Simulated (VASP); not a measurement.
# Te2As (R-3m) in VASP: further runs, part 2 of 2

VASP 6.6.1. Earlier steps stand in the parts before.

**3. Relaxation of cell and atoms, PBE**

Input file INCAR:

```
SYSTEM = Te2As
PREC = Accurate
ENCUT = 500
EDIFF = 1E-7
ISMEAR = 0
SIGMA = 0.1
LREAL = .False.
LASPH = .True.
NELM = 120
ALGO = Normal
ISIF = 3
LWAVE = .False.
LCHARG = .False.
GGA = PE
IBRION = 2
NSW = 100
EDIFFG = -0.01
GGA_COMPAT = .False.
NELMIN = 4
```

Input file KPOINTS:

```
regular mesh
0
Gamma
  12 12 12
  0 0 0
```

Input file POSCAR:

```
Te2As
1.0
    1.9908861896      1.1494386775      6.2478268451
   -1.9908861896      1.1494386775      6.2478268451
    0.0000000000     -2.2988773549      6.2478268451
Te As
2 1
Direct
    0.2390840065      0.2390840065      0.2390840065
    0.7609159935      0.7609159935      0.7609159935
    0.0000000000      0.0000000000      0.0000000000
```

Potentials or basis: VASP PAW PBE potentials, release 64 (Te, As).

Command:

```console
$ cat potpaw_PBE.64/Te/POTCAR potpaw_PBE.64/As/POTCAR > POTCAR
$ mpirun -np 1 vasp_std > vasp.out
```

OUTCAR:

```text
SYSTEM = Te2As
   PREC = Accurate
   ENCUT = 500
   EDIFF = 1E-7
   ISMEAR = 0
   LREAL = .False.
   LASPH = .True.
   NELM = 120
   ISIF = 3
   GGA = PE
   IBRION = 2
   NSW = 100
   EDIFFG = -0.01
   NELMIN = 4

 ion  position               nearest neighbor table
   1  0.239  0.239  0.239-   3 2.90   3 2.90   3 2.90   2 3.56   2 3.56   2 3.56
   2  0.761  0.761  0.761-   3 2.90   3 2.90   3 2.90   1 3.56   1 3.56   1 3.56
   3  0.000  0.000  0.000-   2 2.90   1 2.90   2 2.90   2 2.90   1 2.90   1 2.90

  LATTYP: Found a trigonal (rhomboedric) cell.
 ALAT       =     6.6573401130
 COS(alpha) =     0.8211366446

  Lattice vectors:

 A1 = (   1.9908861896,   1.1494386775,   6.2478268451)
 A2 = (  -1.9908861896,   1.1494386775,   6.2478268451)
 A3 = (   0.0000000000,  -2.2988773549,   6.2478268451)

Analysis of symmetry for initial positions (statically):
=====================================================================
 Subroutine PRICEL returns:
 Original cell was already a primitive cell.

 Routine SETGRP: Setting up the symmetry group for a
 trigonal (rhombohedral) supercell.

 Subroutine GETGRP returns: Found 12 space group operations
 (whereof 12 operations were pure point group operations)
 out of a pool of 12 trial point group operations.

The static configuration has the point symmetry D_3d.

Analysis of symmetry for dynamics (positions and initial velocities):
=====================================================================
 Subroutine PRICEL returns:
 Original cell was already a primitive cell.

 Routine SETGRP: Setting up the symmetry group for a
 trigonal (rhombohedral) supercell.

 Subroutine GETGRP returns: Found 12 space group operations
 (whereof 12 operations were pure point group operations)
 out of a pool of 12 trial point group operations.

The dynamic configuration has the point symmetry D_3d.

 Subroutine INISYM returns: Found 12 space group operations
 (whereof 12 operations are pure point group operations),
 and found     1 'primitive' translations

----------------------------------------------------------------------------------------

                                     Primitive cell

  volume of cell :      85.7852

  direct lattice vectors                    reciprocal lattice vectors
     1.990886190  1.149438678  6.247826845     0.251144441  0.144998311  0.053351884
    -1.990886190  1.149438678  6.247826845    -0.251144441  0.144998311  0.053351884
     0.000000000 -2.298877355  6.247826845     0.000000000 -0.289996622  0.053351884

  length of vectors
     6.657340113  6.657340113  6.657340113     0.294863467  0.294863467  0.294863467

  position of ions in fractional coordinates (direct lattice)
     0.239084007  0.239084007  0.239084007
     0.760915993  0.760915993  0.760915993
     0.000000000  0.000000000  0.000000000

  ion indices of the primitive-cell ions
   primitive index   ion index
                 1           1
                 2           2
                 3           3

----------------------------------------------------------------------------------------

 KPOINTS: regular mesh

Automatic generation of k-mesh.
 Grid dimensions read from file:
[... 58 lines left out ...]
   ICHARG =      2    charge: 1-file 2-atom 10-const
   ISPIN  =      1    spin polarized calculation?
   LNONCOLLINEAR =      F non collinear calculations
   LSORBIT =      F    spin-orbit coupling
   LASPH  =      T    aspherical Exc in radial PAW
   ENCUT  =  500.0 eV  36.75 Ry    6.06 a.u.  12.14 12.14 12.14*2*pi/ulx,y,z
   NELM   =    120;   NELMIN=  4; NELMDL= -5     # of ELM steps
   EDIFF  = 0.1E-06   stopping-criterion for ELM
   LREAL  =      F    real-space projection
   EDIFFG = -.1E-01   stopping-criterion for IOM
   NSW    =    100    number of steps for IOM
   IBRION =      2    ionic relax: 0-MD 1-quasi-New 2-CG
   NFREE  =      1    steps in history (QN), initial steepest desc. (CG)
   ISIF   =      3    stress and relaxation
   ISYM   =      2    0-nonsym 1-usesym 2-fastsym
   POTIM  = 0.5000    time-step for ionic-motion
   TEBEG  =    0.0;   TEEND  =   0.0 temperature during run
   PSTRESS=    0.0 pullay stress
   NELECT =      17.0000    total number of electrons
   NUPDOWN=      -1.0000    fix difference up-down
   EMIN   =  10.00;   EMAX   =-10.00  energy-range for DOS
   EFERMI =   0.00;   METHOD = LEGACY
   ISMEAR =     0;   SIGMA  =   0.10  broadening in eV -4-tet -1-fermi 0-gaus
   EFERMI_NEDOS =   21; number of points for ismear=-14 and -15
   IALGO  =     38    algorithm
   IMIX   =      4    mixing-type and parameters
     AMIX     =   0.40;   BMIX     =  1.00
     AMIX_MAG =   1.60;   BMIX_MAG =  1.00
  volume/ion in A,a.u.               =      28.60       192.97
  Fermi-wavevector in a.u.,A,eV,Ry     =   0.954451  1.803651 12.394591  0.910977
  Thomas-Fermi vector in A             =   2.083199
   LORBIT       =      0    0 simple, 1 ext, 2 COOP (PROOUT), +10 PAW based schemes
   GGA     = PE    functional components
   LHFCALC =     F    Hartree Fock is set to
   AEXX    =    0.0000 exact exchange contribution
   IVDW    =     0    specifies the selected vdW correction
   LEPSILON=     F    determine dielectric tensor
   LRPA    =     F    only Hartree local field effects (RPA)
 conjugate gradient relaxation of ions
 non-spin polarized calculation
 Gauss-broadening in eV      SIGMA  =   0.10
  energy-cutoff  :      500.00
  volume of cell :       85.79
 maximum number of plane-waves:      2206
 NGX is ok and might be reduce to    50

--------------------------------------- Ionic step        1  -------------------------------------------

 number of electron      17.0000000 magnetization

 Free energy of the ion-electron system (eV)
  ---------------------------------------------------
  ext. energy  EPLUGINS =         0.00000000
  ---------------------------------------------------
  free energy    TOTEN  =       -10.72078048 eV

  energy without entropy =      -10.70978071  energy(sigma->0) =      -10.71528060

------------------------ aborting loop because EDIFF is reached ----------------------------------------

  FORCE on cell =-STRESS in cart. coord.  units (eV):
  Direction    XX          YY          ZZ          XY          YZ          ZX
  --------------------------------------------------------------------------------------
  -------------------------------------------------------------------------------------
  Total       -0.1560797     -0.1560797     -0.0947810      0.0000000     -0.0000000     -0.0000000
  in kB       -2.9150405     -2.9150405     -1.7701885      0.0000000     -0.0000000     -0.0000000
  external PRESSURE =      -2.5334232 kB  Pullay stress =       0.0000000 kB
[... 135 lines left out ...]
--------------------------------------- Ionic step        5  -------------------------------------------

 number of electron      17.0000000 magnetization

 Free energy of the ion-electron system (eV)
  ---------------------------------------------------
  ext. energy  EPLUGINS =         0.00000000
  ---------------------------------------------------
  free energy    TOTEN  =       -10.72134319 eV

  energy without entropy =      -10.71057878  energy(sigma->0) =      -10.71596098

 E-fermi :   5.9228     XC(G=0):  -9.5887

 val. band max:        5.9129161302   @ k =   0.2500   0.1667   0.0000
 cond. band min:       5.9240178232   @ k =   0.4167   0.3333   0.3333
 fundamental gap:      0.0111016929
 Fermi energy:         5.9228029320

 k-point     1 :       0.0000    0.0000    0.0000
  band No.  band energies     occupation
      1      -7.7843      2.00000
      2      -4.9499      2.00000
      3      -3.0961      2.00000
      4       4.3372      2.00000
      5       4.6367      2.00000
      6       4.6367      2.00000
      7       4.9612      2.00000
      8       5.5219      2.00000
      9       5.5219      2.00000
     10       7.9536      0.00000
     11       7.9536      0.00000
     12       8.6373      0.00000
[... 331 lines left out ...]
 k-point    24 :      -0.4167    0.1667    0.0000
  band No.  band energies     occupation
      1      -5.5110      2.00000
      2      -4.7805      2.00000
      3      -3.9832      2.00000
      4       1.0015      2.00000
      5       1.8781      2.00000
      6       2.1740      2.00000
      7       3.2704      2.00000
      8       4.2136      2.00000
      9       6.2361      0.00001
     10       8.2580      0.00000
     11       8.4245      0.00000
     12       9.7588      0.00000

 [... further k-points ...]

------------------------ aborting loop because EDIFF is reached ----------------------------------------

  FORCE on cell =-STRESS in cart. coord.  units (eV):
  Direction    XX          YY          ZZ          XY          YZ          ZX
  --------------------------------------------------------------------------------------
  -------------------------------------------------------------------------------------
  Total       -0.0019502     -0.0019502      0.0210083      0.0000000      0.0000000      0.0000000
  in kB       -0.0366581     -0.0366581      0.3948991      0.0000000      0.0000000      0.0000000
  external PRESSURE =       0.1071943 kB  Pullay stress =       0.0000000 kB
[... 18 lines left out ...]
  FREE ENERGIE OF THE ION-ELECTRON SYSTEM (eV)
  ---------------------------------------------------
  free  energy   TOTEN  =       -10.7213431866 eV

  energy  without entropy=      -10.7105787805  energy(sigma->0) =      -10.71596098

 reached required accuracy - stopping structural energy minimisation
```

OSZICAR:

```text
N       E                     dE             d eps       ncg     rms          rms(c)
DAV:   1     0.652624902600E+02    0.65262E+02   -0.62214E+03  4536   0.110E+03
DAV:   2    -0.633104174505E+01   -0.71594E+02   -0.68494E+02  6004   0.160E+02
DAV:   3    -0.106359577405E+02   -0.43049E+01   -0.41809E+01  5624   0.418E+01
[... 37 lines left out ...]
DAV:   2    -0.107213775025E+02    0.87024E-04   -0.34825E-04  5296   0.127E-01    0.325E-02
DAV:   3    -0.107213463152E+02    0.31187E-04   -0.63844E-05  5064   0.496E-02    0.168E-02
DAV:   4    -0.107213434441E+02    0.28711E-05   -0.78210E-06  5536   0.176E-02    0.144E-02
DAV:   5    -0.107213432457E+02    0.19838E-06   -0.71240E-07  5148   0.652E-03    0.255E-03
DAV:   6    -0.107213431866E+02    0.59190E-07   -0.84913E-08  2524   0.255E-03
   5 F= -.10721343E+02 E0= -.10715961E+02  d E =-.191606E-03
```

CONTCAR:

```text
Te2As
   1.00000000000000
     1.9832269473332143    1.1450166119156828    6.2557618589576194
    -1.9832269473332143    1.1450166119156828    6.2557618589576194
    -0.0000000000000000   -2.2900332237316232    6.2557618589575963
  Te              As
     2     1
Direct
     0.2389487644262842    0.2389487644262842    0.2389487644262842
     0.7610512355737158    0.7610512355737158    0.7610512355737158
     0.0000000000000000    0.0000000000000000    0.0000000000000000

  0.00000000E+00  0.00000000E+00  0.00000000E+00
  0.00000000E+00  0.00000000E+00  0.00000000E+00
  0.00000000E+00  0.00000000E+00  0.00000000E+00
```

It took 22 min on 1 thread of Oxide Virtual Turin-like, shared host; peak memory 0.47 GiB.

Results:

```yaml
Free_energy: -10.7213 eV
Relaxed_volume: 28.41 Å³/atom
Relaxed_cell: a = 6.662 Å, b = 6.662 Å, c = 6.662 Å, α = 34.64°, β = 34.64°, γ = 34.64°
Space_group_after_relaxing_to_0.1_Å: R-3m (No. 166)
Energy_gained_by_relaxing: 0.2 meV/atom
Ionic_steps: 5
Pressure_after_relaxing: 0.0 GPa
Band_gap_on_the_k_mesh: zero (an odd number of electrons rules out a gap without spin polarisation)
```

Step by step:
| step | energy change (eV) | largest force (eV/Å) | pressure (GPa) | volume (Å³) |
| --- | --- | --- | --- | --- |
| 1 | 0.0000 | 0.0024 | -0.25 | 85.79 |
| 2 | -0.0003 | 0.0249 | 0.09 | 85.23 |
| 3 | -0.0004 | 0.0190 | 0.02 | 85.34 |
| 4 | -0.0005 | 0.0123 | 0.02 | 85.31 |
| 5 | -0.0006 | 0.0018 | 0.01 | 85.23 |

Final structure:
```
Te As
1.0
     1.98323    1.14502    6.25576
    -1.98323    1.14502    6.25576
     0.00000   -2.29003    6.25576
Te As
2 1
Direct
  0.23895 0.23895 0.23895
  0.76105 0.76105 0.76105
  0.00000 0.00000 0.00000
```

Caveat: spin-orbit coupling is left out, which moves the levels of the heavy elements; an odd number of electrons without spin polarisation forces a metal; a magnetic or distorted state may lie lower.

The gap in the log of VASP goes by the Fermi energy; the results here count the filled bands.